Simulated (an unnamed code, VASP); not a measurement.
**Gd3Ru in VASP and in the unnamed code**

Contents of INCAR:

```
SYSTEM = Gd3Ru
PREC = Accurate ; ENCUT = 600
EDIFF = 1E-6 ; ISMEAR = 0
SIGMA = 0.1 ; LREAL = .FALSE.
LASPH = .TRUE. ; NELM = 150
ALGO = Normal ; ISIF = 3
LWAVE = .FALSE. ; LCHARG = .FALSE.
ISPIN = 2 ; MAGMOM = 7.91 7.91 7.91 -0.99
LORBIT = 11 ; LMAXMIX = 6
GGA = PE ; IBRION = 2
NSW = 90 ; EDIFFG = -0.04
KPAR = 4
```

The input KPOINTS:

```
regular mesh
0
G
  3 3 6
  0 0 0
```

The input POSCAR:

```
Gd3Ru
1.0
    6.2074012424      0.0000000000      0.0000000000
   -3.1037006212      5.3757671674      0.0000000000
    0.0000000000      0.0000000000      2.9714622130
Gd Ru
3 1
Direct
    0.5000000000      0.0000000000      0.0000000000
    0.0000000000      0.5000000000      0.0000000000
    0.5000000000      0.5000000000      0.0000000000
    0.0000000000      0.0000000000      0.5000000000
```

Input for the unnamed code:

```yaml
crystal:
  lattice:
    - [6.2074012424, 0.0, 0.0]
    - [-3.1037006212, 5.3757671674, 0.0]
    - [0.0, 0.0, 2.971462213]
  atoms:
    - { symbol: Gd, position: [0.5, 0.0, 0.0], spin: 7.91 }
    - { symbol: Gd, position: [0.0, 0.5, 0.0], spin: 7.91 }
    - { symbol: Gd, position: [0.5, 0.5, 0.0], spin: 7.91 }
    - { symbol: Ru, position: [0.0, 0.0, 0.5], spin: -0.99 }
basis:
  ecutwfc: 420
kpoints:
  mp_grid: { grid: [3, 3, 6] }
hamiltonian:
  xc: pbe
scf:
  occupations: { method: gaussian, width: 0.1 }
  lower_state_search: "off"
output:
  forces: true
  stress: true
  eigenvalues: true
  populations: true
magnetization:
  spin_polarized: true
relax:
  adjacent_minimum: "off"
  f_tol: 0.04
  max_steps: 70
  cell: { stress_tol: 0.4 }
```

Alike in both runs: task relaxation of cell and atoms; functional PBE; k mesh 3 × 3 × 6; occupations gaussian, width 0.1 eV; collinear spin.

|  | VASP | unnamed code |
| --- | --- | --- |
| version | VASP 6.6.1 | unnamed code |
| potentials or method | VASP PAW PBE potentials, release 64 (Gd, Ru_pv) | scalar-relativistic, plane waves, PAW |
| plane-wave cutoff (eV) | 600 | 420 |
| valence electrons in the cell | 68 | 70 |

The unnamed code gave:

| Item | Value |
| --- | --- |
| gap on the k mesh at the Fermi level, each at its own relaxed structure (eV) | none |
| net moment per atom (μB) | 5.35 |
| size of the moment on the site where the two differ most (μB) | 7.15 |
| relaxed volume (Å³/atom) | 24.78 |
| relaxed length of the cell vector where the two differ most in proportion (Å) | 3.026 |

Q: What did VASP give for the same quantities?

A: gap on the k mesh at the Fermi level, each at its own relaxed structure (eV): none; net moment per atom (μB): 5.35; size of the moment on the site where the two differ most (μB): 6.95; relaxed volume (Å³/atom): 24.88; relaxed length of the cell vector where the two differ most in proportion (Å): 3.032.

Site moments also hang on the region over which each program counts them. A gap of «none» marks a metal or a gap that the smearing closes. VASP's potentials hold 68 valence electrons a cell and the unnamed code's 70, so a difference there can come from the potentials and not from the codes.

The k mesh is coarse, so the values compare programs but aren't converged. Neither program's run includes spin-orbit coupling.

Cost of the runs:

- unnamed code: 35 s of wall time on 1 thread of an Arm Neoverse V2, started by `dft run input.yaml --threads 1 --pin off --max-ram 2560MiB --backend cpu --events-out ev --progress --plain --runs-dir out`.

Each time is that of a single run on a shared host, so it is rough. The unnamed code's time covers its whole relaxation, of 4 steps. The unnamed code was a development build. These times show the scale of the cost.
